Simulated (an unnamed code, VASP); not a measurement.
# PbO in VASP and in the unnamed code

The input INCAR:

```
SYSTEM = PbO
ALGO = Normal
EDIFF = 1E-7
EDIFFG = -0.01
ENCUT = 600
GGA = PS
GGA_COMPAT = .False.
IBRION = 2
ISIF = 3
ISMEAR = 0
LASPH = .True.
LCHARG = .False.
LREAL = .False.
LWAVE = .False.
NELM = 120
NELMIN = 4
NSW = 80
PREC = Accurate
SIGMA = 0.02
```

Contents of KPOINTS:

```
k-points
0
Gamma
  8 8 6
  0 0 0
```

The input POSCAR:

```
PbO
1.0
    3.9900000000      0.0000000000      0.0000000000
    0.0000000000      3.9900000000      0.0000000000
    0.0000000000      0.0000000000      5.0100000000
Pb O
2 2
Direct
    0.0000000000      0.5000000000      0.2400000000
    0.5000000000      0.0000000000      0.7600000000
    0.0000000000      0.0000000000      0.0000000000
    0.5000000000      0.5000000000      0.0000000000
```

Input for the unnamed code:

```yaml
crystal:
  lattice:
    - [3.99, 0.0, 0.0]
    - [0.0, 3.99, 0.0]
    - [0.0, 0.0, 5.01]
  atoms:
    - { symbol: Pb, position: [0.0, 0.5, 0.24] }
    - { symbol: Pb, position: [0.5, 0.0, 0.76] }
    - { symbol: O, position: [0.0, 0.0, 0.0] }
    - { symbol: O, position: [0.5, 0.5, 0.0] }
scf:
  occupations: { method: gaussian, width: 0.02 }
output:
  forces: true
  stress: true
  eigenvalues: true
  write_density: true
  write_potential: true
  elf: true
  volumetric_format: npy
kpoints:
  mp_grid: { grid: [8, 8, 6] }
hamiltonian:
  xc: pbesol
relax:
  f_tol: 0.01
  adjacent_minimum: "off"
  cell: { stress_tol: 0.05 }
```

Alike in both runs: task relaxation of cell and atoms; functional PBEsol; k mesh 8 × 8 × 6; occupations gaussian, width 0.02 eV; no spin polarisation.

|  | VASP | unnamed code |
| --- | --- | --- |
| version | VASP 6.6.1 | unnamed code |
| potentials or method | VASP PAW PBE potentials, release 64 (Pb_d, O) | scalar-relativistic, plane waves, PAW |
| plane-wave cutoff (eV) | 600 | 420 |
| valence electrons in the cell | 40 | 40 |

```tsv
	VASP	unnamed code	unnamed code less VASP
gap on the k mesh at the Fermi level, each at its own relaxed structure (eV)	1.21	1.23	+0.022
relaxed volume (Å³/atom)	20.10	20.19	+0.090
relaxed length of the cell vector where the two differ most in proportion (Å)	5.055	5.080	+0.0250
```

VASP's potentials were made for PBE, not for PBEsol.

Neither program's run includes spin-orbit coupling.

Time and hardware:

|  | VASP | unnamed code |
| --- | --- | --- |
| wall time | not given | 35 s |
| run on | 1 core | 1 thread |
| processor | virtual AMD Turin | Intel Xeon 6975P-C (Granite Rapids) |
| launch command | `mpirun -np 1 vasp_std > vasp.out` | `dft run input.yaml --threads 1 --pin off --max-ram 3072MiB --backend cpu --events-out ev --progress --plain --runs-dir out` |

Each run was timed once on a host shared with other jobs, which can slow it. The unnamed code's time covers its whole relaxation, of 8 steps. The unnamed code was a development build.
